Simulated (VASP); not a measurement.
# ZrB3 (I4/mmm) in VASP: relaxation of cell and atoms with r2SCAN

Aim: the relaxation of cell and atoms of ZrB3 with r2SCAN.

Everything below comes from runs of VASP 6.6.1. Logs are shortened: lines on timing, memory, paths and dates and some standing lists are left out, and cuts for length are marked.

## (1) The cell of the first run

Symmetry: I4/mmm, No. 139, tetragonal system. Conventional cell: a = 3.277 Å, b = 3.277 Å, c = 7.609 Å, α = 90.00°, β = 90.00°, γ = 90.00°. Within 3.1 Å of Zr (site symmetry 4/mmm) lie 12 B at 2.32 to 2.51 Å. B (site symmetry 4/mmm) has 4 Zr at 2.32 Å and 8 B at 2.51 Å within 3.1 Å. Within 3.1 Å of B (site symmetry -4m2) lie 8 B at 2.32 to 2.51 Å and 4 Zr at 2.51 Å.

## (2) Relaxation of cell and atoms, r2SCAN

File POSCAR:

```
ZrB3
1.0
   -1.6387461166      1.6387461166      3.8044918191
    1.6387461166     -1.6387461166      3.8044918191
    1.6387461166      1.6387461166     -3.8044918191
Zr B
1 3
Direct
    0.0000000000      0.0000000000      0.0000000000
    0.5000000000      0.5000000000      0.0000000000
    0.7500000000      0.2500000000      0.5000000000
    0.2500000000      0.7500000000      0.5000000000
```

File INCAR.step1:

```
  ALGO = Normal
  EDIFF = 1E-5
  EDIFFG = -0.005
  ENCUT = 550
  GGA = PE
  GGA_COMPAT = F
  IBRION = 2
  ISIF = 3
  ISMEAR = 0
  KPAR = 4
  LASPH = T
  LCHARG = F
  LREAL = F
  LWAVE = T
  NELM = 120
  NELMIN = 4
  NSW = 100
  PREC = Accurate
  SIGMA = 0.1
```

File INCAR.step2:

```
  ALGO = Normal
  EDIFF = 1E-7
  EDIFFG = -0.01
  ENCUT = 550
  GGA_COMPAT = F
  IBRION = 2
  ISIF = 3
  ISMEAR = 0
  ISTART = 1
  KPAR = 4
  LASPH = T
  LCHARG = F
  LMIXTAU = T
  LREAL = F
  LWAVE = F
  METAGGA = R2SCAN
  NELM = 120
  NELMIN = 4
  NSW = 80
  PREC = Accurate
  SIGMA = 0.1
```

File KPOINTS:

```
k-points
0
Gamma
  18 18 18
```

Potentials or basis: VASP PAW PBE potentials, release 64 (Zr_sv, B).

The run is started by

```sh
> cat potpaw_PBE.64/Zr_sv/POTCAR potpaw_PBE.64/B/POTCAR > POTCAR
> cp INCAR.step1 INCAR
> mpirun -np 4 vasp_std > vasp.out
> cp INCAR.step2 INCAR
> mpirun -np 4 vasp_std > vasp.out
```

OUTCAR:

```text
EDIFF = 1E-7
   EDIFFG = -0.01
   ENCUT = 550
   IBRION = 2
   ISIF = 3
   ISMEAR = 0
   ISTART = 1
   LASPH = T
   LREAL = F
   METAGGA = R2SCAN
   NELM = 120
   NELMIN = 4
   NSW = 80
   PREC = Accurate

 ion  position               nearest neighbor table
   1  0.000  0.000  0.000-   2 2.32   2 2.32   2 2.32   2 2.32   4 2.51   3 2.51   4 2.51   4 2.51
                             3 2.51   3 2.51   4 2.51   3 2.51
   2  0.500  0.500  0.000-   1 2.32   1 2.32   1 2.32   1 2.32
   3  0.750  0.250  0.500-   1 2.51   1 2.51   1 2.51   1 2.51
   4  0.250  0.750  0.500-   1 2.51   1 2.51   1 2.51   1 2.51

  LATTYP: Found a body centered tetragonal cell.
 ALAT       =     3.2774922332
 C/A-ratio  =     2.3215870845

  Lattice vectors:

 A1 = (  -1.6387461166,   1.6387461166,   3.8044918191)
 A2 = (   1.6387461166,  -1.6387461166,   3.8044918191)
 A3 = (   1.6387461166,   1.6387461166,  -3.8044918191)

Analysis of symmetry for initial positions (statically):
=====================================================================
 Subroutine PRICEL returns:
 Original cell was already a primitive cell.

 Routine SETGRP: Setting up the symmetry group for a
 body centered tetragonal supercell.

 Subroutine GETGRP returns: Found 16 space group operations
 (whereof 16 operations were pure point group operations)
 out of a pool of 16 trial point group operations.

The static configuration has the point symmetry D_4h.

Analysis of symmetry for dynamics (positions and initial velocities):
=====================================================================
 Subroutine PRICEL returns:
 Original cell was already a primitive cell.

 Routine SETGRP: Setting up the symmetry group for a
 body centered tetragonal supercell.

 Subroutine GETGRP returns: Found 16 space group operations
 (whereof 16 operations were pure point group operations)
 out of a pool of 16 trial point group operations.

The dynamic configuration has the point symmetry D_4h.

 Subroutine INISYM returns: Found 16 space group operations
 (whereof 16 operations are pure point group operations),
 and found     1 'primitive' translations

----------------------------------------------------------------------------------------

                                     Primitive cell

  volume of cell :      40.8677

  direct lattice vectors                    reciprocal lattice vectors
    -1.638746117  1.638746117  3.804491819     0.000000000  0.305111326  0.131423597
     1.638746117 -1.638746117  3.804491819     0.305111326  0.000000000  0.131423597
     1.638746117  1.638746117 -3.804491819     0.305111326  0.305111326  0.000000000

  length of vectors
     4.454787949  4.454787949  4.454787949     0.332212406  0.332212406  0.431492575

  position of ions in fractional coordinates (direct lattice)
     0.000000000  0.000000000  0.000000000
     0.500000000  0.500000000  0.000000000
     0.750000000  0.250000000  0.500000000
     0.250000000  0.750000000  0.500000000

  ion indices of the primitive-cell ions
   primitive index   ion index
                 1           1
                 2           2
                 3           3
                 4           4

----------------------------------------------------------------------------------------

 KPOINTS: k-points

Automatic generation of k-mesh.
 Grid dimensions read from file:
 generate k-points for:   18   18   18

 Generating k-lattice:

  Cartesian coordinates                     Fractional coordinates (reciprocal lattice)
     0.000000000  0.016950629  0.007301311     0.055555556 -0.000000000  0.000000000
     0.016950629  0.000000000  0.007301311    -0.000000000  0.055555556  0.000000000
     0.016950629  0.016950629  0.000000000     0.000000000  0.000000000  0.055555556

  Length of vectors
     0.018456245  0.018456245  0.023971810

  Shift w.r.t. Gamma in fractional coordinates (k-lattice)
     0.000000000  0.000000000  0.000000000

 Subroutine IBZKPT returns following result:
 ===========================================

 Found    480 irreducible k-points:

 Following reciprocal coordinates:
            Coordinates               Weight
  0.000000  0.000000  0.000000      1.000000
  0.055556  0.000000 -0.000000      8.000000
  0.111111  0.000000 -0.000000      8.000000
  0.166667  0.000000 -0.000000      8.000000
  0.222222  0.000000 -0.000000      8.000000
  0.277778  0.000000 -0.000000      8.000000
[... 16 lines left out ...]
 -0.277778  0.055556  0.000000     16.000000
 -0.222222  0.055556  0.000000     16.000000
 [... further k-points ...]
   k-points           NKPTS =    480   k-points in BZ     NKDIM =    480   number of bands    NBANDS=     14
   number of dos      NEDOS =    301   number of ions     NIONS =      4
   total plane-waves  NPLWV =  46656
   dimension x,y,z NGX =    36 NGY =   36 NGZ =   36
   dimension x,y,z NGXF=    72 NGYF=   72 NGZF=   72
   ions per type =               1   3
   NGX,Y,Z   is equivalent  to a cutoff of  13.43, 13.43, 13.43 a.u.
   NGXF,Y,Z  is equivalent  to a cutoff of  26.87, 26.87, 26.87 a.u.
 SYSTEM =  unknown system
   PREC   = accura    normal or accurate (medium, high low for compatibility)
   ISTART =      1    job   : 0-new  1-cont  2-samecut
   ICHARG =      0    charge: 1-file 2-atom 10-const
   ISPIN  =      1    spin polarized calculation?
   LNONCOLLINEAR =      F non collinear calculations
   LSORBIT =      F    spin-orbit coupling
   LASPH  =      T    aspherical Exc in radial PAW
   ENCUT  =  550.0 eV  40.42 Ry    6.36 a.u.   8.52  8.52  8.52*2*pi/ulx,y,z
   NELM   =    120;   NELMIN=  4; NELMDL=  0     # of ELM steps
   EDIFF  = 0.1E-06   stopping-criterion for ELM
   LREAL  =      F    real-space projection
   EDIFFG = -.1E-01   stopping-criterion for IOM
   NSW    =     80    number of steps for IOM
   IBRION =      2    ionic relax: 0-MD 1-quasi-New 2-CG
   NFREE  =      1    steps in history (QN), initial steepest desc. (CG)
   ISIF   =      3    stress and relaxation
   ISYM   =      2    0-nonsym 1-usesym 2-fastsym
   POTIM  = 0.5000    time-step for ionic-motion
   TEBEG  =    0.0;   TEEND  =   0.0 temperature during run
   PSTRESS=    0.0 pullay stress
   NELECT =      21.0000    total number of electrons
   NUPDOWN=      -1.0000    fix difference up-down
   EMIN   =  10.00;   EMAX   =-10.00  energy-range for DOS
   EFERMI =   0.00;   METHOD = LEGACY
   ISMEAR =     0;   SIGMA  =   0.10  broadening in eV -4-tet -1-fermi 0-gaus
   EFERMI_NEDOS =   21; number of points for ismear=-14 and -15
   IALGO  =     38    algorithm
   IMIX   =      4    mixing-type and parameters
     AMIX     =   0.40;   BMIX     =  1.00
     AMIX_MAG =   1.60;   BMIX_MAG =  1.00
  volume/ion in A,a.u.               =      10.22        68.95
  Fermi-wavevector in a.u.,A,eV,Ry     =   1.311257  2.477917 23.393800  1.719396
  Thomas-Fermi vector in A             =   2.441731
   LORBIT       =      0    0 simple, 1 ext, 2 COOP (PROOUT), +10 PAW based schemes
   METAGGA = R2SCAN    functional components
   LHFCALC =     F    Hartree Fock is set to
   AEXX    =    0.0000 exact exchange contribution
   IVDW    =     0    specifies the selected vdW correction
   LEPSILON=     F    determine dielectric tensor
   LRPA    =     F    only Hartree local field effects (RPA)
 conjugate gradient relaxation of ions
 non-spin polarized calculation
 Gauss-broadening in eV      SIGMA  =   0.10
  energy-cutoff  :      550.00
  volume of cell :       40.87
 maximum number of plane-waves:      1215
 NGX is ok and might be reduce to    36

--------------------------------------- Ionic step        1  -------------------------------------------

 number of electron      21.0000000 magnetization

 Free energy of the ion-electron system (eV)
  ---------------------------------------------------
  ext. energy  EPLUGINS =         0.00000000
  ---------------------------------------------------
  free energy    TOTEN  =       -42.29418629 eV

  energy without entropy =      -42.28970339  energy(sigma->0) =      -42.29194484

------------------------ aborting loop because EDIFF is reached ----------------------------------------

  FORCE on cell =-STRESS in cart. coord.  units (eV):
  Direction    XX          YY          ZZ          XY          YZ          ZX
  --------------------------------------------------------------------------------------
  -------------------------------------------------------------------------------------
  Total        0.5011133      0.5011133      2.1457396      0.0000000     -0.0000000     -0.0000000
  in kB       19.6456545     19.6456545     84.1216148      0.0000000     -0.0000000     -0.0000000
  external PRESSURE =      41.1376413 kB  Pullay stress =       0.0000000 kB
[... 137 lines left out ...]
  energy  without entropy=      -42.3164481185  energy(sigma->0) =      -42.31855102

--------------------------------------- Ionic step        5  -------------------------------------------

 number of electron      21.0000000 magnetization

 Free energy of the ion-electron system (eV)
  ---------------------------------------------------
  ext. energy  EPLUGINS =         0.00000000
  ---------------------------------------------------
  free energy    TOTEN  =       -42.32069712 eV

  energy without entropy =      -42.31650903  energy(sigma->0) =      -42.31860308

 E-fermi :   7.8798     XC(G=0): -12.9160

 val. band max:        7.8755417696   @ k =   0.3333   0.0556  -0.0000
 cond. band min:       7.8926220323   @ k =  -0.2778  -0.4444   0.0556
 fundamental gap:      0.0170802627
 Fermi energy:         7.8797968519

 k-point     1 :       0.0000    0.0000    0.0000
  band No.  band energies     occupation
      1     -40.8077      2.00000
      2     -18.3652      2.00000
      3     -18.1431      2.00000
      4     -18.1431      2.00000
      5      -4.2796      2.00000
      6       2.7966      2.00000
      7       4.5983      2.00000
      8       5.8582      2.00000
      9       5.9168      2.00000
     10       5.9168      2.00000
     11       9.0973      0.00000
     12      10.0981      0.00000
     13      10.0981      0.00000
     14      12.0057      0.00000
[... 375 lines left out ...]
 k-point    24 :      -0.2222    0.0556    0.0000
  band No.  band energies     occupation
      1     -40.7856      2.00000
      2     -18.4125      2.00000
      3     -18.3414      2.00000
      4     -18.1290      2.00000
      5      -3.3943      2.00000
      6       2.4178      2.00000
      7       3.6824      2.00000
      8       5.1745      2.00000
      9       5.8087      2.00000
     10       6.5587      2.00000
     11       7.3866      2.00000
     12      10.4297      0.00000
     13      11.3431      0.00000
     14      13.7734      0.00000

 [... further k-points ...]
[... 5 lines left out ...]
  --------------------------------------------------------------------------------------
  -------------------------------------------------------------------------------------
  Total        0.0040039      0.0040039      0.0072557      0.0000000      0.0000000      0.0000000
  in kB        0.1532950      0.1532950      0.2777962      0.0000000      0.0000000      0.0000000
  external PRESSURE =       0.1947954 kB  Pullay stress =       0.0000000 kB
[... 19 lines left out ...]
  FREE ENERGIE OF THE ION-ELECTRON SYSTEM (eV)
  ---------------------------------------------------
  free  energy   TOTEN  =       -42.3206971233 eV

  energy  without entropy=      -42.3165090329  energy(sigma->0) =      -42.31860308

 reached required accuracy - stopping structural energy minimisation
```

It took 14 min on 4 MPI ranks of Intel Xeon 6975P-C (Granite Rapids), shared host; peak memory 0.46 GiB.

Results:

| Property | Result |
| --- | --- |
| Free energy | -42.3207 eV |
| Relaxed volume | 10.46 Å³/atom |
| Relaxed cell | a = 4.537 Å, b = 4.537 Å, c = 4.537 Å, α = 137.69°, β = 137.69°, γ = 61.39° |
| Space group after relaxing (to 0.1 Å) | I4/mmm (No. 139) |
| Energy gained by relaxing | 6.6 meV/atom |
| Ionic steps | 5 |
| Pressure after relaxing | 0.0 GPa |
| Band gap on the k mesh | zero (an odd number of electrons rules out a gap without spin polarisation) |

Step by step:
```csv
step,energy change (eV),largest force (eV/Å),pressure (GPa),volume (Å³)
1,0.0000,0.0000,4.11,40.87
2,-0.0202,0.0000,-2.73,42.43
3,-0.0226,0.0000,-1.11,42.04
4,-0.0265,0.0000,0.15,41.83
5,-0.0265,0.0000,0.02,41.85
```

Final structure:
```yaml
crystal:
  lattice:
    - [-1.63753, 1.63753, 3.90142]
    - [1.63753, -1.63753, 3.90142]
    - [1.63753, 1.63753, -3.90142]
  atoms:
    - { symbol: Zr, position: [0.00000, 0.00000, 0.00000] }
    - { symbol: B, position: [0.50000, 0.50000, 0.00000] }
    - { symbol: B, position: [0.75000, 0.25000, 0.50000] }
    - { symbol: B, position: [0.25000, 0.75000, 0.50000] }
```

Levels at points of the mesh, in eV from the Fermi level:
```
           k point  band 9  band 10  band 11  band 12  band 13  band 14
(0.00, 0.00, 0.00)   -1.96    -1.96     1.22     2.22     2.22     4.13
(0.50, 0.00, 0.00)   -2.26    -0.69     1.53     2.69     3.00     4.73
(0.50, 0.50, 0.00)   -3.05    -1.98    -1.79     2.94     4.02     6.38
(0.50, 0.50, 0.50)   -1.16     0.17     3.28     3.28     4.14     4.14
```

Caveat: the PAW data sets were made with another functional, which shifts forces and pressure a little; an odd number of electrons without spin polarisation forces a metal; a magnetic or distorted state may lie lower.
